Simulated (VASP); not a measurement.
Runs of VASP 6.6.1 on Mn. The structure is that of space group Im-3m (No. 229), or close to it. The cells are those of the table. This isn't the form of Mn at room conditions, which is a 58-atom cubic cell.

```tsv
cell	gap on the mesh (eV)	pressure (GPa)	moment (μB)
a = 2.855 Å, 2 atoms	none	-13.4	1.96
a = 2.783 Å, 2 atoms	none	3.5	1.60
a = 2.745 Å, 2 atoms	none	(c)	1.28
a = 2.890 Å, 2 atoms	none	-19.5	(b)
a = 2.820 Å, 2 atoms	none	(a)	1.86
```

Alike in all rows: task single point; level PBE; potentials or basis VASP PAW PBE potentials, release 64 (Mn_pv); spin collinear, ferromagnetic start; k mesh 13 × 13 × 13; cutoff (eV) 520; smearing fermi-dirac 0.05 eV.

Problem. Fill in the values left out.

Solution. (a) -5.5; (b) 2.07; (c) 14.9.

Caveats: the cell stands under tension (at least some runs); the cell stands under pressure (at least some runs).

A gap of «none» marks levels without a gap at the run's occupations.

Timing: 5 timed runs behind this (PBE single point; inputs of 2 atoms) took 28 to 33 s of wall time each (median 30 s), on one MPI rank of Intel Xeon 6975P-C (Granite Rapids). Launch command: `mpirun -np 1 vasp_std > vasp.out`. The hosts were shared with other jobs.
